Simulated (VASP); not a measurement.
# W5F in VASP: single point with PBEsol

Aim: the single point of W5F with PBEsol.

Everything below comes from runs of VASP 6.6.1. Logs are shortened: lines on timing, memory, paths and dates and some standing lists are left out, and cuts for length are marked.

**1. The cell of the first run**

The cell holds a slab with vacuum, 6 atoms: a = 3.154 Å, b = 3.154 Å, c = 25.309 Å, α = 90.00°, β = 90.00°, γ = 90.00°.

**2. Single point, PBEsol**

Input file INCAR:

```
SYSTEM = W5F
PREC = Accurate ; ENCUT = 520
EDIFF = 1E-6 ; ISMEAR = 0
SIGMA = 0.1 ; LREAL = .False.
LASPH = .True. ; NELM = 80
ALGO = Normal ; ISIF = 2
LWAVE = .False. ; LCHARG = .True.
LDIPOL = .True. ; IDIPOL = 3
DIPOL = 0.5 0.5 0.489 ; GGA = PS
LELF = .True. ; LVHAR = .True.
LVACPOTAV = .True. ; NBANDS = 48
```

Input file KPOINTS:

```
regular mesh
0
Gamma
  9 9 1
  0 0 0
```

Input file POSCAR:

```
W5F
1.0
    3.1543602768      0.0000000000      0.0000000000
    0.0000000000      3.1543602768      0.0000000000
    0.0000000000      0.0000000000     25.3087205537
W F
5 1
Direct
    0.5000000000      0.5000000000      0.3358526158
    0.0000000000      0.0000000000      0.3981702717
    0.5000000000      0.5000000000      0.4591284181
    0.0000000000      0.0000000000      0.5233039978
    0.5000000000      0.5000000000      0.5784891153
    0.7500000000      0.7500000000      0.6413749875
```

Potentials or basis: VASP PAW PBE potentials, release 64 (W_sv, F).

Launch:

```sh
cat potpaw_PBE.64/W_sv/POTCAR potpaw_PBE.64/F/POTCAR > POTCAR
mpirun -np 1 vasp_std > vasp.out
```

OUTCAR:

```text
SYSTEM = W5F
   PREC = Accurate
   ENCUT = 520
   EDIFF = 1E-6
   ISMEAR = 0
   LREAL = .False.
   LASPH = .True.
   NELM = 80
   ISIF = 2
   GGA = PS

 ion  position               nearest neighbor table
   1  0.500  0.500  0.336-   2 2.73   2 2.73   2 2.73   2 2.73   3 3.12
   2  0.000  0.000  0.398-   3 2.71   3 2.71   3 2.71   3 2.71   1 2.73   1 2.73   1 2.73   1 2.73
                             4 3.17
   3  0.500  0.500  0.459-   2 2.71   2 2.71   2 2.71   2 2.71   4 2.76   4 2.76   4 2.76   4 2.76
                             5 3.02   1 3.12
   4  0.000  0.000  0.523-   5 2.63   5 2.63   5 2.63   5 2.63   3 2.76   3 2.76   3 2.76   3 2.76
                             2 3.17
   5  0.500  0.500  0.578-   6 1.94   4 2.63   4 2.63   4 2.63   4 2.63   3 3.02
   6  0.750  0.750  0.641-   5 1.94

  LATTYP: Found a simple tetragonal cell.
 ALAT       =     3.1543602768
 C/A-ratio  =     8.0234083405

  Lattice vectors:

 A1 = (   3.1543602768,   0.0000000000,   0.0000000000)
 A2 = (   0.0000000000,   3.1543602768,   0.0000000000)
 A3 = (   0.0000000000,   0.0000000000,  25.3087205537)

Analysis of symmetry for initial positions (statically):
=====================================================================
 Subroutine PRICEL returns:
 Original cell was already a primitive cell.

 Routine SETGRP: Setting up the symmetry group for a
 simple tetragonal supercell.

 Subroutine GETGRP returns: Found  2 space group operations
 (whereof  2 operations were pure point group operations)
 out of a pool of 16 trial point group operations.

The static configuration has the point symmetry C_1h.

Analysis of symmetry for dynamics (positions and initial velocities):
=====================================================================
 Subroutine PRICEL returns:
 Original cell was already a primitive cell.

 Routine SETGRP: Setting up the symmetry group for a
 simple tetragonal supercell.

 Subroutine GETGRP returns: Found  2 space group operations
 (whereof  2 operations were pure point group operations)
 out of a pool of 16 trial point group operations.

The dynamic configuration has the point symmetry C_1h.

 Subroutine INISYM returns: Found  2 space group operations
 (whereof  2 operations are pure point group operations),
 and found     1 'primitive' translations

----------------------------------------------------------------------------------------

                                     Primitive cell

  volume of cell :     251.8215

  direct lattice vectors                    reciprocal lattice vectors
     3.154360277  0.000000000  0.000000000     0.317021492  0.000000000  0.000000000
     0.000000000  3.154360277  0.000000000     0.000000000  0.317021492  0.000000000
     0.000000000  0.000000000 25.308720554     0.000000000  0.000000000  0.039512072

  length of vectors
     3.154360277  3.154360277 25.308720554     0.317021492  0.317021492  0.039512072

  position of ions in fractional coordinates (direct lattice)
     0.500000000  0.500000000  0.335852616
     0.000000000  0.000000000  0.398170272
     0.500000000  0.500000000  0.459128418
     0.000000000  0.000000000  0.523303998
     0.500000000  0.500000000  0.578489115
     0.750000000  0.750000000  0.641374988

  ion indices of the primitive-cell ions
   primitive index   ion index
                 1           1
                 2           2
                 3           3
                 4           4
                 5           5
                 6           6

----------------------------------------------------------------------------------------

 KPOINTS: regular mesh

Automatic generation of k-mesh.
 Grid dimensions read from file:
 generate k-points for:    9    9    1

 Generating k-lattice:

  Cartesian coordinates                     Fractional coordinates (reciprocal lattice)
     0.035224610  0.000000000  0.000000000     0.111111111  0.000000000  0.000000000
     0.000000000  0.035224610  0.000000000     0.000000000  0.111111111  0.000000000
     0.000000000  0.000000000  0.039512072     0.000000000  0.000000000  1.000000000

  Length of vectors
     0.035224610  0.035224610  0.039512072

  Shift w.r.t. Gamma in fractional coordinates (k-lattice)
     0.000000000  0.000000000  0.000000000

 Subroutine IBZKPT returns following result:
 ===========================================

 Found     25 irreducible k-points:

 Following reciprocal coordinates:
            Coordinates               Weight
  0.000000  0.000000  0.000000      1.000000
  0.111111  0.000000  0.000000      4.000000
  0.222222  0.000000  0.000000      4.000000
  0.333333  0.000000  0.000000      4.000000
  0.444444  0.000000  0.000000      4.000000
  0.111111  0.111111  0.000000      2.000000
[... 16 lines left out ...]
 -0.333333  0.444444  0.000000      4.000000
  0.444444  0.444444  0.000000      2.000000
   k-points           NKPTS =     25   k-points in BZ     NKDIM =     25   number of bands    NBANDS=     48
   number of dos      NEDOS =    301   number of ions     NIONS =      6
   total plane-waves  NPLWV = 110592
   dimension x,y,z NGX =    24 NGY =   24 NGZ =  192
   dimension x,y,z NGXF=    48 NGYF=   48 NGZF=  384
   ions per type =               5   1
   NGX,Y,Z   is equivalent  to a cutoff of  12.65, 12.65, 12.61 a.u.
   NGXF,Y,Z  is equivalent  to a cutoff of  25.30, 25.30, 25.22 a.u.
 SYSTEM =  W5F
   PREC   = accura    normal or accurate (medium, high low for compatibility)
   ISTART =      0    job   : 0-new  1-cont  2-samecut
   ICHARG =      2    charge: 1-file 2-atom 10-const
   ISPIN  =      1    spin polarized calculation?
   LNONCOLLINEAR =      F non collinear calculations
   LSORBIT =      F    spin-orbit coupling
   LASPH  =      T    aspherical Exc in radial PAW
   ENCUT  =  520.0 eV  38.22 Ry    6.18 a.u.   5.87  5.87 47.06*2*pi/ulx,y,z
   NELM   =     80;   NELMIN=  2; NELMDL= -5     # of ELM steps
   EDIFF  = 0.1E-05   stopping-criterion for ELM
   LREAL  =      F    real-space projection
   EDIFFG = 0.1E-04   stopping-criterion for IOM
   NSW    =      0    number of steps for IOM
   IBRION =     -1    ionic relax: 0-MD 1-quasi-New 2-CG
   NFREE  =      0    steps in history (QN), initial steepest desc. (CG)
   ISIF   =      2    stress and relaxation
   ISYM   =      2    0-nonsym 1-usesym 2-fastsym
   POTIM  = 0.5000    time-step for ionic-motion
   TEBEG  =    0.0;   TEEND  =   0.0 temperature during run
   PSTRESS=    0.0 pullay stress
   NELECT =      77.0000    total number of electrons
   NUPDOWN=      -1.0000    fix difference up-down
   EMIN   =  10.00;   EMAX   =-10.00  energy-range for DOS
   EFERMI =   0.00;   METHOD = LEGACY
   ISMEAR =     0;   SIGMA  =   0.10  broadening in eV -4-tet -1-fermi 0-gaus
   EFERMI_NEDOS =   21; number of points for ismear=-14 and -15
   IALGO  =     38    algorithm
   IMIX   =      4    mixing-type and parameters
     AMIX     =   0.40;   BMIX     =  1.00
     AMIX_MAG =   1.60;   BMIX_MAG =  1.00
  volume/ion in A,a.u.               =      41.97       283.23
  Fermi-wavevector in a.u.,A,eV,Ry     =   1.102912  2.084201 16.550325  1.216415
  Thomas-Fermi vector in A             =   2.239362
   LORBIT       =      0    0 simple, 1 ext, 2 COOP (PROOUT), +10 PAW based schemes
   GGA     = PS    functional components
   LHFCALC =     F    Hartree Fock is set to
   AEXX    =    0.0000 exact exchange contribution
   IVDW    =     0    specifies the selected vdW correction
   LEPSILON=     F    determine dielectric tensor
   LRPA    =     F    only Hartree local field effects (RPA)
 non-spin polarized calculation
 Gauss-broadening in eV      SIGMA  =   0.10
  energy-cutoff  :      520.00
  volume of cell :      251.82
 maximum number of plane-waves:      6860
   NGX = 11   NGY = 11   NGZ = 95

 dipolmoment           0.000000      0.000000     -0.081600 electrons x Angstroem

 number of electron      76.9999998 magnetization

 dipolmoment           0.000000      0.000000      0.090081 electrons x Angstroem

 Free energy of the ion-electron system (eV)
  ---------------------------------------------------
  ext. energy  EPLUGINS =         0.00000000
  ---------------------------------------------------
  free energy    TOTEN  =       -69.42390456 eV

  energy without entropy =      -69.39744674  energy(sigma->0) =      -69.41067565

 E-fermi :   0.2875     XC(G=0):  -5.4687

 val. band max:        0.2860681904   @ k =   0.0000   0.0000   0.0000
 cond. band min:       0.3071294344   @ k =   0.0000   0.0000   0.0000
 fundamental gap:      0.0210612440
 Fermi energy:         0.2874604028

 k-point     1 :       0.0000    0.0000    0.0000
  band No.  band energies     occupation
      1     -74.1415      2.00000
      2     -73.7877      2.00000
      3     -73.7411      2.00000
      4     -73.5104      2.00000
      5     -73.4343      2.00000
      6     -38.6772      2.00000
[... 40 lines left out ...]
     47       2.8705      0.00000
     48       3.2896      0.00000

 k-point     2 :       0.1111    0.0000    0.0000
  band No.  band energies     occupation
      1     -74.1388      2.00000
      2     -73.7828      2.00000
      3     -73.7395      2.00000
      4     -73.5125      2.00000
      5     -73.4360      2.00000
      6     -38.6963      2.00000
[... 40 lines left out ...]
     47       2.8371      0.00000
     48       3.0816      0.00000

 k-point     3 :       0.2222    0.0000    0.0000
  band No.  band energies     occupation
      1     -74.1322      2.00000
      2     -73.7700      2.00000
      3     -73.7355      2.00000
      4     -73.5184      2.00000
      5     -73.4403      2.00000
      6     -38.7496      2.00000
[... 40 lines left out ...]
     47       2.9810      0.00000
     48       3.1525      0.00000

 k-point     4 :       0.3333    0.0000    0.0000
  band No.  band energies     occupation
      1     -74.1245      2.00000
      2     -73.7544      2.00000
      3     -73.7306      2.00000
      4     -73.5266      2.00000
      5     -73.4451      2.00000
      6     -38.8124      2.00000
[... 958 lines left out ...]
     47       3.4804      0.00000
     48       3.7014      0.00000

 k-point    23 :      -0.3333    0.4444    0.0000
  band No.  band energies     occupation
      1     -74.1123      2.00000
      2     -73.7359      2.00000
      3     -73.7198      2.00000
      4     -73.5266      2.00000
      5     -73.4413      2.00000
      6     -38.7963      2.00000
[... 40 lines left out ...]
     47       3.4927      0.00000
     48       3.6636      0.00000

 k-point    24 :       0.4444    0.4444    0.0000
  band No.  band energies     occupation
      1     -74.1101      2.00000
      2     -73.7335      2.00000
      3     -73.7178      2.00000
      4     -73.5248      2.00000
      5     -73.4393      2.00000
      6     -38.8055      2.00000
[... 40 lines left out ...]
     47       3.5745      0.00000
     48       3.6738      0.00000

 [... further k-points ...]
[... 5 lines left out ...]
  --------------------------------------------------------------------------------------
  -------------------------------------------------------------------------------------
  Total       -4.7358229     -4.7358229     -0.1559227      0.8620104     -0.2418654     -0.2418674
  in kB      -30.1309801    -30.1309801     -0.9920355      5.4844150     -1.5388331     -1.5388461
  external PRESSURE =     -20.4179986 kB  Pullay stress =       0.0000000 kB

 VOLUME and BASIS-vectors are now :
 -----------------------------------------------------------------------------
  energy-cutoff  :      520.00
  volume of cell :      251.82
      direct lattice vectors                 reciprocal lattice vectors
     3.154360277  0.000000000  0.000000000     0.317021492  0.000000000  0.000000000
     0.000000000  3.154360277  0.000000000     0.000000000  0.317021492  0.000000000
     0.000000000  0.000000000 25.308720554     0.000000000  0.000000000  0.039512072

 POSITION                                       TOTAL-FORCE (eV/Angst)
 -----------------------------------------------------------------------------------
      1.57718      1.57718      8.50000        -0.013019     -0.013019      1.603334
      0.00000      0.00000     10.07718         0.004568      0.004568     -1.506364
      1.57718      1.57718     11.61995        -0.023676     -0.023676     -0.158391
      0.00000      0.00000     13.24415        -0.201640     -0.201640     -1.499493
      1.57718      1.57718     14.64082         0.644908      0.644908      1.343359
      2.36577      2.36577     16.23238        -0.411141     -0.411141      0.217555
 -----------------------------------------------------------------------------------
    total drift:                               -0.000028     -0.000028      0.000630

  FREE ENERGIE OF THE ION-ELECTRON SYSTEM (eV)
  ---------------------------------------------------
  free  energy   TOTEN  =       -69.4239045627 eV

  energy  without entropy=      -69.3974467410  energy(sigma->0) =      -69.41067565

 vacuum level on the upper side and lower side of the slab         6.318         4.680
```

Wall time 4.4 min (1 thread of Intel Xeon 6975P-C (Granite Rapids), shared host); peak memory 0.46 GiB.

What came out:

| Property | Result |
| --- | --- |
| Free energy | -69.4239 eV |
| Largest force | 1.624 eV/Å |
| Band gap on the k mesh | zero (an odd number of electrons rules out a gap without spin polarisation) |

Forces on the atoms (eV/Å):
```
W   -0.013 -0.013  1.603
W    0.005  0.005 -1.506
W   -0.024 -0.024 -0.158
W   -0.202 -0.202 -1.499
W    0.645  0.645  1.343
F   -0.411 -0.411  0.218
```

Levels at points of the mesh, in eV from the Fermi level:
| k point | band 36 | band 37 | band 38 | band 39 | band 40 | band 41 | band 42 | band 43 |
| --- | --- | --- | --- | --- | --- | --- | --- | --- |
| (0.00, 0.00, 0.00) | -0.78 | -0.72 | -0.29 | -0.13 | -0.12 | 0.00 | 0.02 | 1.37 |

Caveat: the PAW data sets were made with another functional, which shifts forces and pressure a little; spin-orbit coupling is left out, which moves the levels of the heavy elements.

The gap in the log of VASP goes by the Fermi energy; the results here count the filled bands.